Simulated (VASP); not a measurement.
# BN (zincblende type) (F-43m) in VASP: further runs

The runs below take BN (zincblende type) through single point, with LDA.

All numbers are computed with VASP 6.6.1; they aren't measurements. Logs are shortened: lines on timing, memory, paths and dates and some standing lists are left out, and cuts for length are marked.

### 1 The cell of the first run

It takes space group F-43m (No. 216, cubic). The conventional cell has a = 2.934 Å, b = 2.934 Å, c = 2.934 Å, α = 90.00°, β = 90.00°, γ = 90.00°. Within 1.7 Å of B (site symmetry -43m) lie 4 N at 1.27 Å. N (site symmetry -43m) has 4 B at 1.27 Å within 1.7 Å.

### 2 Single point, LDA (3.16 Å³/atom)

POSCAR reads:

```
BN
1.0
    0.0000000000      1.4668373198      1.4668373198
    1.4668373198      0.0000000000      1.4668373198
    1.4668373198      1.4668373198      0.0000000000
B N
1 1
Direct
    0.0000000000      0.0000000000      0.0000000000
    0.2500000000      0.2500000000      0.2500000000
```

INCAR.step1 reads:

```
ALGO = Normal
EDIFF = 1E-6
ENCUT = 520
GGA = CA
GGA_COMPAT = False
ISIF = 2
ISMEAR = -1
LASPH = True
LCHARG = True
LORBIT = 11
LREAL = False
LWAVE = False
NBANDS = 11
NEDOS = 2001
NELM = 120
PREC = Accurate
SIGMA = 0.1
```

KPOINTS.step1 reads:

```
k-points
0
Gamma
  15 15 15
```

INCAR.step2 reads:

```
ALGO = Normal
EDIFF = 1E-6
ENCUT = 520
GGA = CA
GGA_COMPAT = False
ICHARG = 11
ISIF = 2
ISMEAR = -5
LASPH = True
LCHARG = False
LORBIT = 11
LREAL = False
LWAVE = False
NEDOS = 1001
NELM = 120
PREC = Accurate
SIGMA = 0.1
```

KPOINTS.step2 reads:

```
k-points
0
Gamma
  23 23 23
```

Potentials or basis: VASP PAW LDA potentials, release 64 (B, N).

Run with:

```bash
$ cat potpaw_LDA.64/B/POTCAR potpaw_LDA.64/N/POTCAR > POTCAR
$ cp INCAR.step1 INCAR
$ cp KPOINTS.step1 KPOINTS
$ mpirun -np 1 vasp_std > vasp.out
$ cp INCAR.step2 INCAR
$ cp KPOINTS.step2 KPOINTS
$ mpirun -np 1 vasp_std > vasp.out
```

OUTCAR:

```text
EDIFF = 1E-6
   ENCUT = 520
   GGA = CA
   ICHARG = 11
   ISIF = 2
   ISMEAR = -5
   LASPH = True
   LORBIT = 11
   LREAL = False
   NELM = 120
   PREC = Accurate

 ion  position               nearest neighbor table
   1  0.000  0.000  0.000-   2 1.27   2 1.27   2 1.27   2 1.27
   2  0.250  0.250  0.250-   1 1.27   1 1.27   1 1.27   1 1.27

  LATTYP: Found a face centered cubic cell.
 ALAT       =     2.9336746396

  Lattice vectors:

 A1 = (   0.0000000000,   1.4668373198,   1.4668373198)
 A2 = (   1.4668373198,   0.0000000000,   1.4668373198)
 A3 = (   1.4668373198,   1.4668373198,   0.0000000000)

Analysis of symmetry for initial positions (statically):
=====================================================================
 Subroutine PRICEL returns:
 Original cell was already a primitive cell.

 Routine SETGRP: Setting up the symmetry group for a
 face centered cubic supercell.

 Subroutine GETGRP returns: Found 24 space group operations
 (whereof 24 operations were pure point group operations)
 out of a pool of 48 trial point group operations.

The static configuration has the point symmetry T_d .

Analysis of symmetry for dynamics (positions and initial velocities):
=====================================================================
 Subroutine PRICEL returns:
 Original cell was already a primitive cell.

 Routine SETGRP: Setting up the symmetry group for a
 face centered cubic supercell.

 Subroutine GETGRP returns: Found 24 space group operations
 (whereof 24 operations were pure point group operations)
 out of a pool of 48 trial point group operations.

The dynamic configuration has the point symmetry T_d .

 Subroutine INISYM returns: Found 24 space group operations
 (whereof 24 operations are pure point group operations),
 and found     1 'primitive' translations

----------------------------------------------------------------------------------------

                                     Primitive cell

  volume of cell :       6.3121

  direct lattice vectors                    reciprocal lattice vectors
     0.000000000  1.466837320  1.466837320    -0.340869429  0.340869429  0.340869429
     1.466837320  0.000000000  1.466837320     0.340869429 -0.340869429  0.340869429
     1.466837320  1.466837320  0.000000000     0.340869429  0.340869429 -0.340869429

  length of vectors
     2.074421231  2.074421231  2.074421231     0.590403170  0.590403170  0.590403170

  position of ions in fractional coordinates (direct lattice)
     0.000000000  0.000000000  0.000000000
     0.250000000  0.250000000  0.250000000

  ion indices of the primitive-cell ions
   primitive index   ion index
                 1           1
                 2           2

----------------------------------------------------------------------------------------

 KPOINTS: k-points

Automatic generation of k-mesh.
 Grid dimensions read from file:
 generate k-points for:   23   23   23

 Generating k-lattice:

  Cartesian coordinates                     Fractional coordinates (reciprocal lattice)
    -0.014820410  0.014820410  0.014820410     0.043478261  0.000000000  0.000000000
     0.014820410 -0.014820410  0.014820410     0.000000000  0.043478261  0.000000000
     0.014820410  0.014820410 -0.014820410     0.000000000  0.000000000  0.043478261

  Length of vectors
     0.025669703  0.025669703  0.025669703

  Shift w.r.t. Gamma in fractional coordinates (k-lattice)
     0.000000000  0.000000000  0.000000000

 TETIRR: Found   1662 inequivalent tetrahedra from    73002

 Subroutine IBZKPT returns following result:
 ===========================================

 Found    364 irreducible k-points:

 Following reciprocal coordinates:
            Coordinates               Weight
  0.000000  0.000000  0.000000      1.000000
  0.043478  0.000000  0.000000      8.000000
  0.086957  0.000000  0.000000      8.000000
  0.130435  0.000000  0.000000      8.000000
  0.173913  0.000000  0.000000      8.000000
  0.217391  0.000000  0.000000      8.000000
[... 16 lines left out ...]
  0.478261  0.043478  0.000000     24.000000
 -0.478261  0.043478  0.000000     24.000000
 [... further k-points ...]
   k-points           NKPTS =    364   k-points in BZ     NKDIM =    364   number of bands    NBANDS=      8
   number of dos      NEDOS =   1001   number of ions     NIONS =      2
   total plane-waves  NPLWV =   4096
   dimension x,y,z NGX =    16 NGY =   16 NGZ =   16
   dimension x,y,z NGXF=    32 NGYF=   32 NGZF=   32
   ions per type =               1   1
   NGX,Y,Z   is equivalent  to a cutoff of  12.82, 12.82, 12.82 a.u.
   NGXF,Y,Z  is equivalent  to a cutoff of  25.65, 25.65, 25.65 a.u.
 SYSTEM =  unknown system
   PREC   = accura    normal or accurate (medium, high low for compatibility)
   ISTART =      0    job   : 0-new  1-cont  2-samecut
   ICHARG =     11    charge: 1-file 2-atom 10-const
   ISPIN  =      1    spin polarized calculation?
   LNONCOLLINEAR =      F non collinear calculations
   LSORBIT =      F    spin-orbit coupling
   LASPH  =      T    aspherical Exc in radial PAW
   ENCUT  =  520.0 eV  38.22 Ry    6.18 a.u.   3.86  3.86  3.86*2*pi/ulx,y,z
   NELM   =    120;   NELMIN=  2; NELMDL=  0     # of ELM steps
   EDIFF  = 0.1E-05   stopping-criterion for ELM
   LREAL  =      F    real-space projection
[... 7 lines left out ...]
   TEBEG  =    0.0;   TEEND  =   0.0 temperature during run
   PSTRESS=    0.0 pullay stress
   NELECT =       8.0000    total number of electrons
   NUPDOWN=      -1.0000    fix difference up-down
   EMIN   =  10.00;   EMAX   =-10.00  energy-range for DOS
   EFERMI =   0.00;   METHOD = LEGACY
   ISMEAR =    -5;   SIGMA  =   0.10  broadening in eV -4-tet -1-fermi 0-gaus
   EFERMI_NEDOS =   21; number of points for ismear=-14 and -15
   IALGO  =     38    algorithm
   IMIX   =      4    mixing-type and parameters
     AMIX     =   0.40;   BMIX     =  1.00
     AMIX_MAG =   1.60;   BMIX_MAG =  1.00
  volume/ion in A,a.u.               =       3.16        21.30
  Fermi-wavevector in a.u.,A,eV,Ry     =   1.771657  3.347945 42.705519  3.138767
  Thomas-Fermi vector in A             =   2.838204
   LORBIT       =     11    0 simple, 1 ext, 2 COOP (PROOUT), +10 PAW based schemes
   GGA     = CA    functional components
   LHFCALC =     F    Hartree Fock is set to
   AEXX    =    0.0000 exact exchange contribution
   IVDW    =     0    specifies the selected vdW correction
   LEPSILON=     F    determine dielectric tensor
   LRPA    =     F    only Hartree local field effects (RPA)
 non-spin polarized calculation
 Fermi weights with tetrahedron method with Bloechl corrections
  energy-cutoff  :      520.00
  volume of cell :        6.31
 maximum number of plane-waves:       182

 number of electron       8.0000003 magnetization

 Free energy of the ion-electron system (eV)
  ---------------------------------------------------
  ext. energy  EPLUGINS =         0.00000000
  ---------------------------------------------------
  free energy    TOTEN  =       -12.27693561 eV

  energy without entropy =      -12.27693561  energy(sigma->0) =      -12.27693561

 E-fermi :  17.5714     XC(G=0): -16.4019

 val. band max:       17.5348341638   @ k =   0.0000   0.0000   0.0000
 cond. band min:      22.5211499195   @ k =   0.4783   0.4783   0.0000
 fundamental gap:      4.9863157557
 Fermi energy:        17.5713841499

 k-point     1 :       0.0000    0.0000    0.0000
  band No.  band energies     occupation
      1     -11.5076      2.00000
      2      17.5348      2.00000
      3      17.5348      2.00000
      4      17.5348      2.00000
      5      29.1790      0.00000
      6      29.1790      0.00000
      7      29.1790      0.00000
      8      40.2289      0.00000

 k-point     2 :       0.0435    0.0000    0.0000
  band No.  band energies     occupation
      1     -11.4382      2.00000
      2      17.0912      2.00000
      3      17.4297      2.00000
      4      17.4297      2.00000
      5      29.3365      0.00000
      6      29.3365      0.00000
      7      29.5001      0.00000
      8      40.3002      0.00000

 k-point     3 :       0.0870    0.0000    0.0000
  band No.  band energies     occupation
      1     -11.2299      2.00000
      2      15.9076      2.00000
      3      17.1389      2.00000
      4      17.1389      2.00000
      5      29.7687      0.00000
      6      29.7687      0.00000
      7      30.3204      0.00000
      8      40.4821      0.00000

 k-point     4 :       0.1304    0.0000    0.0000
  band No.  band energies     occupation
      1     -10.8836      2.00000
      2      14.2614      2.00000
      3      16.7208      2.00000
      4      16.7208      2.00000
      5      30.3693      0.00000
      6      30.3693      0.00000
      7      31.3785      0.00000
      8      40.6800      0.00000

 k-point     5 :       0.1739    0.0000    0.0000
  band No.  band energies     occupation
      1     -10.4007      2.00000
      2      12.3710      2.00000
      3      16.2399      2.00000
      4      16.2399      2.00000
      5      30.9965      0.00000
      6      30.9965      0.00000
      7      32.4877      0.00000
      8      40.7617      0.00000
[... 177 lines left out ...]
 k-point    22 :       0.4348    0.0435    0.0000
  band No.  band energies     occupation
      1      -5.3226      2.00000
      2       1.6672      2.00000
      3      13.8234      2.00000
      4      14.1303      2.00000
      5      31.0926      0.00000
      6      32.0148      0.00000
      7      37.2175      0.00000
      8      39.4219      0.00000

 k-point    23 :       0.4783    0.0435    0.0000
  band No.  band energies     occupation
      1      -4.3599      2.00000
      2       0.3854      2.00000
      3      13.8166      2.00000
      4      13.8978      2.00000
      5      31.0753      0.00000
      6      31.7950      0.00000
      7      37.5210      0.00000
      8      39.3436      0.00000

 k-point    24 :      -0.4783    0.0435    0.0000
  band No.  band energies     occupation
      1      -4.0211      2.00000
      2      -0.0335      2.00000
      3      13.7506      2.00000
      4      13.9034      2.00000
      5      31.1553      0.00000
      6      31.6484      0.00000
      7      37.6020      0.00000
      8      39.3284      0.00000

 [... further k-points ...]

------------------------ aborting loop because EDIFF is reached ----------------------------------------

  FORCE on cell =-STRESS in cart. coord.  units (eV):
  Direction    XX          YY          ZZ          XY          YZ          ZX
  --------------------------------------------------------------------------------------
  -------------------------------------------------------------------------------------
  Total       27.3153604     27.3153604     27.3153604     -0.0000000     -0.0000000     -0.0000000
  in kB     6933.3267557   6933.3267557   6933.3267557     -0.0000000     -0.0000000     -0.0000000
  external PRESSURE =    6933.3267557 kB  Pullay stress =       0.0000000 kB

 VOLUME and BASIS-vectors are now :
 -----------------------------------------------------------------------------
  energy-cutoff  :      520.00
  volume of cell :        6.31
      direct lattice vectors                 reciprocal lattice vectors
     0.000000000  1.466837320  1.466837320    -0.340869429  0.340869429  0.340869429
     1.466837320  0.000000000  1.466837320     0.340869429 -0.340869429  0.340869429
     1.466837320  1.466837320  0.000000000     0.340869429  0.340869429 -0.340869429

 POSITION                                       TOTAL-FORCE (eV/Angst)
 -----------------------------------------------------------------------------------
      0.00000      0.00000      0.00000        -0.000000     -0.000000      0.000000
      0.73342      0.73342      0.73342         0.000000      0.000000     -0.000000
 -----------------------------------------------------------------------------------
    total drift:                                0.000001      0.000001      0.000001

  FREE ENERGIE OF THE ION-ELECTRON SYSTEM (eV)
  ---------------------------------------------------
  free  energy   TOTEN  =       -12.2769356139 eV

  energy  without entropy=      -12.2769356139  energy(sigma->0) =      -12.27693561

 total charge

# of ion       s       p       d       tot
------------------------------------------
    1        1.038   2.595   0.000   3.632
    2        1.355   3.451   0.000   4.806
--------------------------------------------------
tot          2.393   6.045   0.000   8.438
```

Wall time 12 s (1 thread of Intel Xeon 8259CL, shared host); peak memory 0.12 GiB.

(Part 1 of 2 ends here.)
